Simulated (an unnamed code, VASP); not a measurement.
## Zn5O in VASP and in the unnamed code

Contents of INCAR:

```
SYSTEM = Zn5O
PREC = Accurate
ENCUT = 520
EDIFF = 1E-6
ISMEAR = 0
SIGMA = 0.1
LREAL = .False.
LASPH = .True.
NELM = 150
ALGO = Normal
ISIF = 2
LWAVE = .False.
LCHARG = .False.
ISPIN = 2
MAGMOM = 0 0 0 0 0 1
LORBIT = 11
GGA = PE
NBANDS = 46
```

KPOINTS

```
regular mesh
0
Gamma
  6 6 4
  0 0 0
```

POSCAR

```
Zn5O
1.0
    4.0528827300      0.0000000000      0.0000000000
   -2.0264413600      3.5098994000      0.0000000000
    0.0000000000      0.0000000000      6.2172345100
Zn O
5 1
Direct
    0.0000000000      0.0000000000      0.8998528300
    0.5000000000      0.0000000000      0.7314196300
    0.0000000000      0.5000000000      0.7314196300
    0.5000000000      0.5000000000      0.7314196300
    0.0000000000      0.0000000000      0.4164575500
    0.0000000000      0.0000000000      0.1396592500
```

Input for the unnamed code:

```yaml
crystal:
  lattice:
    - [4.05288273, 0.0, 0.0]
    - [-2.02644136, 3.5098994, 0.0]
    - [0.0, 0.0, 6.21723451]
  atoms:
    - { symbol: Zn, position: [0.0, 0.0, 0.89985283] }
    - { symbol: Zn, position: [0.5, 0.0, 0.73141963] }
    - { symbol: Zn, position: [0.0, 0.5, 0.73141963] }
    - { symbol: Zn, position: [0.5, 0.5, 0.73141963] }
    - { symbol: Zn, position: [0.0, 0.0, 0.41645755] }
    - { symbol: O, position: [0.0, 0.0, 0.13965925], spin: 1.0 }
basis:
  ecutwfc: 420
kpoints:
  mp_grid: { grid: [6, 6, 4] }
hamiltonian:
  xc: pbe
scf:
  occupations: { method: gaussian, width: 0.1 }
  lower_state_search: "off"
output:
  forces: true
  stress: true
  eigenvalues: true
  populations: true
magnetization:
  spin_polarized: true
```

Alike in both runs: task single point; functional PBE; k mesh 6 × 6 × 4; occupations gaussian, width 0.1 eV; collinear spin.

|  | VASP | unnamed code |
| --- | --- | --- |
| version | VASP 6.6.1 | unnamed code |
| potentials or method | VASP PAW PBE potentials, release 64 (Zn, O) | scalar-relativistic, plane waves, PAW |
| plane-wave cutoff (eV) | 520 | 420 |
| valence electrons in the cell | 66 | 66 |

|  | VASP | unnamed code | unnamed code less VASP |
| --- | --- | --- | --- |
| gap on the k mesh at the Fermi level (eV) | none | none | - |
| rms of the force components (eV/Å) | 3.886 | 3.743 | -0.1426 |
| net moment per atom (μB) | 0.00 | 0.00 | 0.000 |

Atom by atom the forces differ by 0.148 eV/Å (rms over components). A gap of «none» marks a metal or a gap that the smearing closes. The functional is the same, so the differences come from potentials, cutoffs and numerics. The unnamed code's warnings: seeded moment not kept.

How long it took:

|  | VASP | unnamed code |
| --- | --- | --- |
| wall time | not given | 54 s |
| run on | 1 core | 1 thread |
| processor | Intel Xeon 6975P-C (Granite Rapids) | Intel Xeon at 2.5 GHz (Skylake/Cascade Lake) |
| launch command | `mpirun -np 1 vasp_std > vasp.out` | `dft run input.yaml --threads 1 --pin off --max-ram 2560MiB --backend cpu --events-out ev --progress --plain --runs-dir out` |

Each run was timed once on a host shared with other jobs, which can slow it. A run may also have computed things that aren't shown. The unnamed code was a development build. These times show the scale of the cost.
